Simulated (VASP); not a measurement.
Write the native input for VASP 6.6.1 that does the following.

```
Task                   : single point
Functional             : PBEsol
Potentials or basis    : VASP PAW PBE potentials, release 64 (Cd, F)
Cutoff                 : 520 eV
k mesh                 : 12 × 12 × 1
Occupations            : fermi-dirac, width 0.02 eV
Spin                   : no spin polarisation
Dipole correction      : yes
Further INCAR settings : ALGO = Normal; EDIFF = 1e-06; NBANDS = 20
```

The structure of CdF2 lies in POSCAR:

```
CdF2
1.0
    3.2726446804      0.0000000000      0.0000000000
   -1.6363223402      2.8341934308      0.0000000000
    0.0000000000      0.0000000000     28.5868290424
Cd F
1 2
Direct
    0.3333333333      0.6666666667      0.3148303013
    0.6666666667      0.3333333333      0.3582923780
    0.6666666667      0.3333333333      0.2713682246
```

One way to write it, as run:

INCAR

```
PREC = Accurate
ENCUT = 520
EDIFF = 1E-6
ISMEAR = -1
SIGMA = 0.02
LREAL = F
LASPH = T
NELM = 80
ALGO = Normal
ISIF = 2
LWAVE = F
LCHARG = T
LDIPOL = T
IDIPOL = 3
DIPOL = 0.5 0.5 0.315
GGA = PS
LELF = T
LVHAR = T
LVACPOTAV = T
NBANDS = 20
```

KPOINTS

```
Automatic mesh
0
Gamma
  12 12 1
```

Potentials or basis: VASP PAW PBE potentials, release 64 (Cd, F).

Launch:

```bash
$ cat potpaw_PBE.64/Cd/POTCAR potpaw_PBE.64/F/POTCAR > POTCAR
$ mpirun -np 1 vasp_std > vasp.out
```

It gave:

```
Largest force          : 0.104 eV/Å
Band gap on the k mesh : 3.00 eV (least direct gap 3.41 eV)
```

Caveat: the PAW data sets were made with another functional, which shifts forces and pressure a little.

Wall time 2.7 min on 1 thread of Oxide Virtual Turin-like Processor (shared host), peak memory 0.33 GiB.
